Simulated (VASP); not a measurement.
# TiHgO3 (Pm-3m) in VASP: a series of runs, part 2 of 2

VASP 6.6.1. Earlier steps stand in the parts before.

### 4 Relaxation of cell and atoms, LDA, target pressure 10 GPa, at which the enthalpy is minimised

This run uses another cell than the first one, of 12.06 Å³/atom.

INCAR reads:

```
SYSTEM = TiHgO3
PREC = Accurate ; ENCUT = 600
EDIFF = 1E-7 ; ISMEAR = -1
SIGMA = 0.1 ; LREAL = .FALSE.
LASPH = .TRUE. ; NELM = 120
ALGO = Normal ; ISIF = 3
LWAVE = .FALSE. ; LCHARG = .FALSE.
GGA = CA ; IBRION = 2
NSW = 80 ; EDIFFG = -0.005
PSTRESS = 100.0 ; GGA_COMPAT = .FALSE.
NELMIN = 4
```

KPOINTS reads:

```
Automatic mesh
0
G
  6 6 6
  0 0 0
```

POSCAR reads:

```
TiHgO3
1.0
    3.9213120000      0.0000000000      0.0000000000
    0.0000000000      3.9213120000      0.0000000000
    0.0000000000      0.0000000000      3.9213120000
Ti Hg O
1 1 3
Direct
    0.5000000000      0.5000000000      0.5000000000
    0.0000000000      0.0000000000      0.0000000000
    0.5000000000      0.5000000000      0.0000000000
    0.5000000000      0.0000000000      0.5000000000
    0.0000000000      0.5000000000      0.5000000000
```

Started as:

```sh
cat potpaw_LDA.64/Ti_sv/POTCAR potpaw_LDA.64/Hg/POTCAR potpaw_LDA.64/O/POTCAR > POTCAR
mpirun -np 1 vasp_std > vasp.out
```

Wall time 4.2 min (1 thread of Intel Xeon (Emerald Rapids), shared host); peak memory 0.19 GiB.

Results (log left out):

```yaml
Free_energy: -35.6156 eV
Relaxed_volume: 10.78 Å³/atom
Relaxed_cell: a = 3.778 Å, b = 3.778 Å, c = 3.778 Å, α = 90.00°, β = 90.00°, γ = 90.00°
Space_group_after_relaxing_to_0.1_Å: Pm-3m (No. 221)
Energy_change_on_relaxing_the_run_minimises_the_enthalpy: -17.9 meV/atom
Ionic_steps: 7
Pressure_after_relaxing: 10.0 GPa
Band_gap_on_the_k_mesh: zero (bands 21 and 22 overlap by 0.73 eV)
```

The path:
```csv
step,energy change (eV),largest force (eV/Å),pressure (GPa),volume (Å³)
1,0.0000,0.0000,-12.11,60.30
2,1.2618,0.0000,57.33,46.91
3,-0.1013,0.0000,9.08,54.10
4,-0.0916,0.0000,9.85,53.94
5,-0.0838,0.0000,10.42,53.82
6,-0.0960,0.0000,9.50,54.01
7,-0.0895,0.0000,10.00,53.91
```

Final structure:
```
Ti Hg O
1.0
     3.77755    0.00000    0.00000
     0.00000    3.77755    0.00000
     0.00000    0.00000    3.77755
Ti Hg O
1 1 3
Cartesian
  1.8888 1.8888 1.8888
  0.0000 0.0000 0.0000
  1.8888 1.8888 0.0000
  1.8888 0.0000 1.8888
  0.0000 1.8888 1.8888
```

Levels at points of the mesh, in eV from the Fermi level:
| k point | band 19 | band 20 | band 21 | band 22 | band 23 | band 24 |
| --- | --- | --- | --- | --- | --- | --- |
| (0.00, 0.00, 0.00) | -1.34 | -0.79 | -0.79 | -0.79 | 1.99 | 1.99 |
| (0.50, 0.00, 0.00) | -1.00 | -0.63 | -0.63 | 1.90 | 2.98 | 3.96 |
| (0.50, 0.50, 0.00) | -1.92 | -1.92 | -0.06 | 2.19 | 3.99 | 3.99 |
| (0.50, 0.50, 0.50) | -0.59 | -0.26 | -0.26 | -0.26 | 4.57 | 4.57 |

Caveat: the cell is relaxed towards a set pressure, so the run minimises the enthalpy, not the energy; spin-orbit coupling is left out, which moves the levels of the heavy elements; semilocal functionals often make such compounds metallic where correlation or magnetic order opens a gap, which also shifts bond lengths.

### 5 Single point, LDA

This run uses another cell than the first one, of 9.74 Å³/atom.

INCAR reads:

```
SYSTEM = TiHgO3
PREC = Accurate
ENCUT = 600
EDIFF = 1E-6
ISMEAR = -1
SIGMA = 0.1
LREAL = .FALSE.
LASPH = .TRUE.
NELM = 120
ALGO = Normal
ISIF = 2
LWAVE = .FALSE.
LCHARG = .FALSE.
NBANDS = 29
GGA_COMPAT = .FALSE.
```

KPOINTS is that of step 4.

Edit POSCAR of step 4 so:

```diff
@@ -2,5 +2,5 @@
 1.0
-    3.9213120000      0.0000000000      0.0000000000
-    0.0000000000      3.9213120000      0.0000000000
-    0.0000000000      0.0000000000      3.9213120000
+    3.6524251622      0.0000000000      0.0000000000
+    0.0000000000      3.6524251622      0.0000000000
+    0.0000000000      0.0000000000      3.6524251622
 Ti Hg O
```

Potentials or basis: VASP PAW LDA potentials, release 64 (Ti_sv, Hg, O).

Started as:

```sh
cat potpaw_LDA.64/Ti_sv/POTCAR potpaw_LDA.64/Hg/POTCAR potpaw_LDA.64/O/POTCAR > POTCAR
mpirun -np 1 vasp_std > vasp.out
```

OUTCAR:

```text
SYSTEM = TiHgO3
   PREC = Accurate
   ENCUT = 600
   EDIFF = 1E-6
   ISMEAR = -1
   LREAL = .FALSE.
   LASPH = .TRUE.
   NELM = 120
   ISIF = 2

 ion  position               nearest neighbor table
   1  0.500  0.500  0.500-   3 1.83   4 1.83   5 1.83   3 1.83   4 1.83   5 1.83   2 3.16   2 3.16
                             2 3.16   2 3.16   2 3.16   2 3.16   2 3.16   2 3.16
   2  0.000  0.000  0.000-   3 2.58   4 2.58   5 2.58   4 2.58   5 2.58   3 2.58   5 2.58   5 2.58
                             3 2.58   4 2.58   4 2.58   3 2.58   1 3.16   1 3.16   1 3.16   1 3.16
   3  0.500  0.500  0.000-   1 1.83   1 1.83   2 2.58   2 2.58   2 2.58   2 2.58
   4  0.500  0.000  0.500-   1 1.83   1 1.83   2 2.58   2 2.58   2 2.58   2 2.58
   5  0.000  0.500  0.500-   1 1.83   1 1.83   2 2.58   2 2.58   2 2.58   2 2.58

  LATTYP: Found a simple cubic cell.
 ALAT       =     3.6524251622

  Lattice vectors:

 A1 = (   3.6524251622,   0.0000000000,   0.0000000000)
 A2 = (   0.0000000000,   3.6524251622,   0.0000000000)
 A3 = (   0.0000000000,   0.0000000000,   3.6524251622)

Analysis of symmetry for initial positions (statically):
=====================================================================
 Subroutine PRICEL returns:
 Original cell was already a primitive cell.

 Routine SETGRP: Setting up the symmetry group for a
 simple cubic supercell.

 Subroutine GETGRP returns: Found 48 space group operations
 (whereof 48 operations were pure point group operations)
 out of a pool of 48 trial point group operations.

The static configuration has the point symmetry O_h .

Analysis of symmetry for dynamics (positions and initial velocities):
=====================================================================
 Subroutine PRICEL returns:
 Original cell was already a primitive cell.

 Routine SETGRP: Setting up the symmetry group for a
 simple cubic supercell.

 Subroutine GETGRP returns: Found 48 space group operations
 (whereof 48 operations were pure point group operations)
 out of a pool of 48 trial point group operations.

The dynamic configuration has the point symmetry O_h .

[... 121 lines left out ...]
  Fermi-wavevector in a.u.,A,eV,Ry     =   1.558033  2.944255 33.027684  2.427466
  Thomas-Fermi vector in A             =   2.661596
   LORBIT       =      0    0 simple, 1 ext, 2 COOP (PROOUT), +10 PAW based schemes
   GGA     = CA    functional components
   LHFCALC =     F    Hartree Fock is set to
   AEXX    =    0.0000 exact exchange contribution
   IVDW    =     0    specifies the selected vdW correction
   LEPSILON=     F    determine dielectric tensor
   LRPA    =     F    only Hartree local field effects (RPA)
 non-spin polarized calculation
  energy-cutoff  :      600.00
  volume of cell :       48.72
 maximum number of plane-waves:      1647
 NGX is ok and might be reduce to    30

 number of electron      41.9999982 magnetization

 Free energy of the ion-electron system (eV)
  ---------------------------------------------------
  ext. energy  EPLUGINS =         0.00000000
  ---------------------------------------------------
  free energy    TOTEN  =       -34.78951585 eV

  energy without entropy =      -34.77579637  energy(sigma->0) =      -34.78265611

 E-fermi :   5.7144     XC(G=0): -13.1749

 val. band max:        5.6238386695   @ k =   0.5000   0.5000   0.0000
 cond. band min:       5.9061865433   @ k =   0.5000   0.5000   0.3333
 fundamental gap:      0.2823478738
 Fermi energy:         5.7144429928

 k-point     1 :       0.0000    0.0000    0.0000
  band No.  band energies     occupation
      1     -49.6785      2.00000
      2     -26.4940      2.00000
      3     -26.4940      2.00000
      4     -26.4940      2.00000
      5     -13.0101      2.00000
      6     -11.4489      2.00000
[... 629 lines left out ...]
     28      16.4328      0.00000
     29      16.4328      0.00000

------------------------ aborting loop because EDIFF is reached ----------------------------------------

  FORCE on cell =-STRESS in cart. coord.  units (eV):
  Direction    XX          YY          ZZ          XY          YZ          ZX
  --------------------------------------------------------------------------------------
  -------------------------------------------------------------------------------------
  Total       12.7082510     12.7082510     12.7082510     -0.0000000      0.0000000      0.0000000
  in kB      417.8807716    417.8807716    417.8807716     -0.0000000      0.0000000      0.0000000
  external PRESSURE =     417.8807716 kB  Pullay stress =       0.0000000 kB

 VOLUME and BASIS-vectors are now :
 -----------------------------------------------------------------------------
  energy-cutoff  :      600.00
  volume of cell :       48.72
      direct lattice vectors                 reciprocal lattice vectors
     3.652425162  0.000000000  0.000000000     0.273790689  0.000000000  0.000000000
     0.000000000  3.652425162  0.000000000     0.000000000  0.273790689  0.000000000
     0.000000000  0.000000000  3.652425162     0.000000000  0.000000000  0.273790689

 POSITION                                       TOTAL-FORCE (eV/Angst)
 -----------------------------------------------------------------------------------
      1.82621      1.82621      1.82621         0.000000      0.000000      0.000000
      0.00000      0.00000      0.00000         0.000000      0.000000      0.000000
      1.82621      1.82621      0.00000         0.000000      0.000000      0.000000
      1.82621      0.00000      1.82621         0.000000      0.000000      0.000000
      0.00000      1.82621      1.82621         0.000000      0.000000      0.000000
 -----------------------------------------------------------------------------------
    total drift:                                0.000000      0.000000     -0.000000

  FREE ENERGIE OF THE ION-ELECTRON SYSTEM (eV)
  ---------------------------------------------------
  free  energy   TOTEN  =       -34.7895158525 eV

  energy  without entropy=      -34.7757963707  energy(sigma->0) =      -34.78265611
```

OSZICAR:

```text
N       E                     dE             d eps       ncg     rms          rms(c)
DAV:   1     0.525045313647E+03    0.52505E+03   -0.24717E+04  1176   0.186E+03
DAV:   2     0.114235362894E+02   -0.51362E+03   -0.48505E+03  1225   0.506E+02
DAV:   3    -0.423113886945E+02   -0.53735E+02   -0.52845E+02  1521   0.163E+02
DAV:   4    -0.447815099343E+02   -0.24701E+01   -0.24648E+01  1512   0.292E+01
DAV:   5    -0.448329492647E+02   -0.51439E-01   -0.51433E-01  1431   0.391E+00    0.311E+01
DAV:   6    -0.351229776478E+02    0.97100E+01   -0.37675E+01  1460   0.776E+01    0.136E+01
DAV:   7    -0.349229900464E+02    0.19999E+00   -0.63419E+00  1248   0.245E+01    0.118E+01
DAV:   8    -0.347915757545E+02    0.13141E+00   -0.47830E-01  1230   0.806E+00    0.328E+00
DAV:   9    -0.347913935939E+02    0.18216E-03   -0.11302E-01  1314   0.270E+00    0.910E-01
DAV:  10    -0.347894054412E+02    0.19882E-02   -0.13390E-02  1384   0.118E+00    0.347E-01
DAV:  11    -0.347894789419E+02   -0.73501E-04   -0.14408E-03  1355   0.424E-01    0.750E-02
DAV:  12    -0.347895123750E+02   -0.33433E-04   -0.18421E-04  1333   0.137E-01    0.193E-02
DAV:  13    -0.347895157478E+02   -0.33728E-05   -0.30150E-05  1590   0.314E-02    0.573E-03
DAV:  14    -0.347895158525E+02   -0.10467E-06   -0.22657E-06  1197   0.164E-02
   1 F= -.34789516E+02 E0= -.34782656E+02  d E =-.137195E-01
```

It took 30 s on 1 thread of Intel Xeon (Emerald Rapids), shared host; peak memory 0.17 GiB.

What came out:

```yaml
Free_energy: -34.7895 eV
Pressure: 41.8 GPa
Band_gap_on_the_k_mesh: zero (bands 21 and 22 overlap by 0.68 eV)
```

Levels at points of the mesh, in eV from the Fermi level:
```
           k point  band 18  band 19  band 20  band 21  band 22  band 23  band 24  band 25
(0.00, 0.00, 0.00)    -1.89    -1.13    -0.77    -0.77    -0.77     2.13     2.13     2.13
(0.50, 0.00, 0.00)    -1.95    -1.05    -0.65    -0.65     1.98     3.51     4.43     4.43
(0.50, 0.50, 0.00)    -2.00    -2.00    -1.84    -0.09     2.62     4.46     4.46     5.63
(0.50, 0.50, 0.50)    -5.24    -0.56    -0.37    -0.37    -0.37     5.12     5.12     5.12
```

Caveat: the cell stands under pressure; spin-orbit coupling is left out, which moves the levels of the heavy elements; semilocal functionals often make such compounds metallic where correlation or magnetic order opens a gap, which also shifts bond lengths.

### 6 Single point, LDA

This run uses another cell than the first one, of 11.21 Å³/atom.

INCAR reads:

```
ALGO = Normal
EDIFF = 1E-6
ENCUT = 600
GGA = CA
GGA_COMPAT = False
ISIF = 2
ISMEAR = -1
LASPH = True
LCHARG = False
LREAL = False
LWAVE = False
NBANDS = 29
NELM = 120
PREC = Accurate
SIGMA = 0.1
```

KPOINTS reads:

```
k-points
0
Gamma
  6 6 6
```

Edit POSCAR of step 5 so:

```diff
@@ -2,5 +2,5 @@
 1.0
-    3.6524251622      0.0000000000      0.0000000000
-    0.0000000000      3.6524251622      0.0000000000
-    0.0000000000      0.0000000000      3.6524251622
+    3.8269798713      0.0000000000      0.0000000000
+    0.0000000000      3.8269798713      0.0000000000
+    0.0000000000      0.0000000000      3.8269798713
 Ti Hg O
```

Potentials or basis: VASP PAW LDA potentials, release 64 (Ti_sv, Hg, O).

Started as:

```sh
cat potpaw_LDA.64/Ti_sv/POTCAR potpaw_LDA.64/Hg/POTCAR potpaw_LDA.64/O/POTCAR > POTCAR
mpirun -np 1 vasp_std > vasp.out
```

Wall time 31 s (1 thread of Intel Xeon 8481C, shared host); peak memory 0.18 GiB.

It converged, with:

```yaml
Free_energy: -35.6764 eV
Pressure: 1.0 GPa
Band_gap_on_the_k_mesh: zero (bands 21 and 22 overlap by 0.74 eV)
```

Levels at points of the mesh, in eV from the Fermi level:
```csv
k point,band 18,band 19,band 20,band 21,band 22,band 23,band 24,band 25
"(0.00, 0.00, 0.00)",-1.46,-1.39,-0.78,-0.78,-0.78,1.93,1.93,1.93
"(0.50, 0.00, 0.00)",-2.09,-0.98,-0.62,-0.62,1.85,2.79,3.78,3.78
"(0.50, 0.50, 0.00)",-1.94,-1.88,-1.88,-0.05,2.04,3.81,3.81,4.74
"(0.50, 0.50, 0.50)",-4.70,-0.60,-0.22,-0.22,-0.22,4.36,4.36,4.36
```

Caveat: spin-orbit coupling is left out, which moves the levels of the heavy elements; semilocal functionals often make such compounds metallic where correlation or magnetic order opens a gap, which also shifts bond lengths.

### 7 Overview

```tsv
task	cell	gap on the mesh (eV)	pressure (GPa)
single point	a = 3.687 Å, 5 atoms	none	31.6
relaxation of cell and atoms	relaxed to 30 GPa from a = 3.921 Å, 5 atoms	none	30.0
relaxation of cell and atoms	relaxed to 10 GPa from a = 3.921 Å, 5 atoms	none	10.0
single point	a = 3.652 Å, 5 atoms	none	41.8
single point	a = 3.827 Å, 5 atoms	none	1.0
```

Alike in all rows: level LDA; potentials or basis VASP PAW LDA potentials, release 64 (Ti_sv, Hg, O); no spin polarisation; k mesh 6 × 6 × 6; cutoff (eV) 600; smearing fermi-dirac 0.1 eV.

Caveats: spin-orbit coupling is left out, which moves the levels of the heavy elements; semilocal functionals often make such compounds metallic where correlation or magnetic order opens a gap, which also shifts bond lengths; the cell stands under pressure (at least some runs); the cell is relaxed towards a set pressure, so the run minimises the enthalpy, not the energy (at least some runs); the volume moved by over 15 % at a fixed basis, so the end points are rough (at least some runs).

Total energies depend on the potentials used, so only differences within one code and one set of settings carry meaning.

The gap in the log of VASP goes by the Fermi energy; the results here count the filled bands.